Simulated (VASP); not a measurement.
The system is MgBH5.

```
CELL_PARAMETERS angstrom
-1.73036 2.97658 3.58544
1.73036 -2.97658 3.58544
1.73036 2.97658 -3.58544
ATOMIC_POSITIONS crystal
Mg 0.50000 0.50000 0.00000
B 0.00000 0.00000 0.00000
H 0.79180 0.50000 0.29180
H 0.20820 0.50000 0.70820
H 0.26060 0.26060 0.00000
H 0.73940 0.73940 0.00000
H 0.50000 0.00000 0.50000
```

```yaml
Program: VASP 6.6.1
Task: relaxation of cell and atoms
Functional: PBEsol
Potentials_or_basis: VASP PAW PBE potentials, release 64 (Mg, B, H)
Cutoff: 600 eV
k_mesh: 8 × 8 × 8
Occupations: fermi-dirac, width 0.03 eV
Spin: no spin polarisation
```

At the start: pressure -6.5 GPa; volume 10.55 Å³/atom.

Q: Where does the relaxation end?

A: Over 15 steps the energy falls by 708.9 meV/atom and the volume is 8.76 Å³/atom (-17.0 %); space group Immm (No. 71, to 0.1 Å) before and after.

The path:
```tsv
step	energy change (eV)	largest force (eV/Å)	pressure (GPa)	volume (Å³)
1	0.0000	4.0303	-6.52	73.87
2	-2.3752	3.9135	-9.30	69.33
3	-1.6591	13.2875	28.46	56.37
4	-3.6454	3.4266	-8.16	65.83
5	-4.8415	0.2434	0.90	61.03
6	-4.8382	0.4013	0.11	61.28
7	-4.9016	0.2038	-0.11	61.50
8	-4.9279	0.2509	-0.14	61.72
9	-4.9461	0.3483	-1.33	61.71
10	-4.9465	0.2744	-1.18	61.71
11	-4.9601	0.0687	0.01	60.76
12	-4.9605	0.0276	0.26	60.57
13	-4.9615	0.0234	0.21	60.77
14	-4.9622	0.0161	0.13	61.13
15	-4.9625	0.0043	0.03	61.34
```

Final structure:
```xyz
7
Lattice="-1.6064 2.8470 3.3529 1.6064 -2.8470 3.3529 1.6064 2.8470 -3.3529" Properties=species:S:1:pos:R:3 pbc="T T T"
Mg    0.0000    0.0000    3.3529
B     1.6064   -2.8470    3.3529
H     0.0000    2.0326    3.3529
H     1.6064    0.8144    0.0000
H     0.0000    0.0000    1.2066
H     0.0000    0.0000    5.4992
H     1.6064    0.0000    3.3529
```

Caveat: the volume moved by over 15 % at a fixed basis, so the end points are rough; the PAW data sets were made with another functional, which shifts forces and pressure a little.

Timing: the PBEsol cell relaxation behind this (7 atoms in its input) took 14 min of wall time on one MPI rank of virtual AMD Turin. The command was `mpirun -np 1 vasp_std > vasp.out`. The host was shared with other jobs, which can slow a run.
